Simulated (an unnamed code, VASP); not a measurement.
# KS8: VASP beside the unnamed code

```xyz
9
Lattice="4.2040 0.0000 0.0000 0.0000 8.0418 0.0000 0.0000 0.0000 6.3590" Properties=species:S:1:pos:R:3 pbc="T T T"
K     2.1020    4.0209    0.0000
S     2.1020    1.3301    4.6056
S     0.0000    6.1381    4.5797
S     0.0000    1.9037    4.5797
S     2.1020    6.7118    4.6056
S     0.0000    1.9037    1.7793
S     2.1020    6.7118    1.7534
S     2.1020    1.3301    1.7534
S     0.0000    6.1381    1.7793
```

Alike in both runs: functional PBE; dispersion D3(BJ); k mesh 6 × 4 × 4; occupations gaussian, width 0.1 eV; no spin polarisation.

The unnamed code relaxed the structure, and its values are those at the end. VASP's run is a single point on that final structure, the one shown.

|  | VASP | unnamed code |
| --- | --- | --- |
| version | VASP 6.6.1 | unnamed code |
| potentials or method | VASP PAW PBE potentials, release 64 (K_sv, S) | scalar-relativistic, plane waves, PAW |
| plane-wave cutoff (eV) | 520 | 420 |
| valence electrons in the cell | 57 | 57 |

|  | VASP | unnamed code | unnamed code less VASP |
| --- | --- | --- | --- |
| gap on the k mesh at the Fermi level (eV) | none | none | - |
| pressure (GPa) | -0.1 | 0.1 | +0.16 |
| rms of the force components (eV/Å) | 0.012 | 0.002 | -0.0105 |

A gap of «none» marks a metal or a gap that the smearing closes.

Time and hardware:

- unnamed code: 11 min of wall time on 1 thread of an Intel Xeon at 2.5 GHz (Skylake/Cascade Lake), started by `dft run input.yaml --threads 1 --pin off --max-ram 2560MiB --backend cpu --events-out ev --progress --plain --runs-dir out`.

Each time is that of a single run on a host shared with other jobs, which can slow it. The unnamed code's time covers its whole relaxation, of 24 steps. The unnamed code was a development build.
